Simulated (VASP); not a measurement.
Input of a VASP 6.6.1 run:

Contents of INCAR:

```
SYSTEM = Nb
PREC = Accurate
ENCUT = 500
EDIFF = 1E-6
ISMEAR = 0
SIGMA = 0.1
LREAL = .FALSE.
LASPH = .TRUE.
NELM = 200
ALGO = Normal
ISIF = 2
LWAVE = .FALSE.
LCHARG = .TRUE.
LMAXMIX = 4
LDAU = .TRUE.
LDAUTYPE = 2
LDAUL = 2
LDAUU = 4
LDAUJ = 0
LDAUPRINT = 1
GGA = PE
LELF = .TRUE.
LVHAR = .TRUE.
NBANDS = 12
GGA_COMPAT = .FALSE.
```

KPOINTS

```
regular mesh
0
G
  18 18 18
  0 0 0
```

Contents of POSCAR:

```
Nb
1.0
   -1.6556196589      1.6556196589      1.6556196589
    1.6556196589     -1.6556196589      1.6556196589
    1.6556196589      1.6556196589     -1.6556196589
Nb
1
Direct
    0.0000000000      0.0000000000      0.0000000000
```

Potentials or basis: VASP PAW PBE potentials, release 64 (Nb_sv).

Launch:

```bash
$ cat potpaw_PBE.64/Nb_sv/POTCAR > POTCAR
$ mpirun -np 1 vasp_std > vasp.out
```

**Question.** Predict the pressure.

**Answer.** 11.0 GPa.

**Question.** Predict the band gap on the k mesh.

**Answer.** Zero (an odd number of electrons rules out a gap without spin polarisation).

Eigenvalues of the final occupation matrices:
| site | spin | trace | eigenvalues |
| --- | --- | --- | --- |
| site 1 d | 1 | 1.11 | 0.17 0.17 0.25 0.25 0.25 |
| site 1 d | 2 | 1.11 | 0.17 0.17 0.25 0.25 0.25 |

Caveat: the cell stands under pressure; U without spin polarisation on a metal has little footing; the U is typed as a test and isn't derived for this compound.

The PBE+U single point behind this needed 40 s of wall time on one MPI rank of Intel Xeon 8481C. The host was shared with other jobs.
